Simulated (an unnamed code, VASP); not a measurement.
# Ca2Ta: VASP beside the unnamed code

```
CELL_PARAMETERS angstrom
0.00000 4.34907 4.34907
4.34907 0.00000 4.34907
4.34907 4.34907 0.00000
ATOMIC_POSITIONS crystal
Ca 0.12500 0.12500 0.12500
Ca 0.62500 0.12500 0.12500
Ca 0.12500 0.12500 0.62500
Ca 0.12500 0.62500 0.12500
Ta 0.50000 0.50000 0.50000
Ta 0.75000 0.75000 0.75000
```

Alike in both runs: functional PBE; k mesh 8 × 8 × 8; occupations gaussian, width 0.1 eV; no spin polarisation.

The unnamed code relaxed the structure, and its values are those at the end. VASP's run is a single point on that final structure, the one shown.

|  | VASP | unnamed code |
| --- | --- | --- |
| version | VASP 6.6.1 | unnamed code |
| potentials or method | VASP PAW PBE potentials, release 64 (Ca_sv, Ta_pv) | scalar-relativistic, plane waves, PAW |
| plane-wave cutoff (eV) | 520 | 420 |
| valence electrons in the cell | 62 | 66 |

|  | VASP | unnamed code | unnamed code less VASP |
| --- | --- | --- | --- |
| gap on the k mesh at the Fermi level (eV) | none | none | - |
| pressure (GPa) | 0.0 | 0.0 | -0.05 |

A gap of «none» marks a metal or a gap that the smearing closes. The functional is the same, so the differences come from potentials, cutoffs and numerics. VASP's potentials hold 62 valence electrons a cell and the unnamed code's 66, so a difference there can come from the potentials and not from the codes.

Spin-orbit coupling is off throughout.

Run times:

- unnamed code: 31 s of wall time on 1 thread of an Arm Neoverse V1, started by `dft run input.yaml --threads 1 --pin off --max-ram 2560MiB --backend cpu --events-out ev --progress --plain --runs-dir out`.

Each run was timed once on a shared host, so it is rough. The unnamed code's time covers its whole relaxation, of 2 steps. The unnamed code was a development build. These times show the scale of the cost.
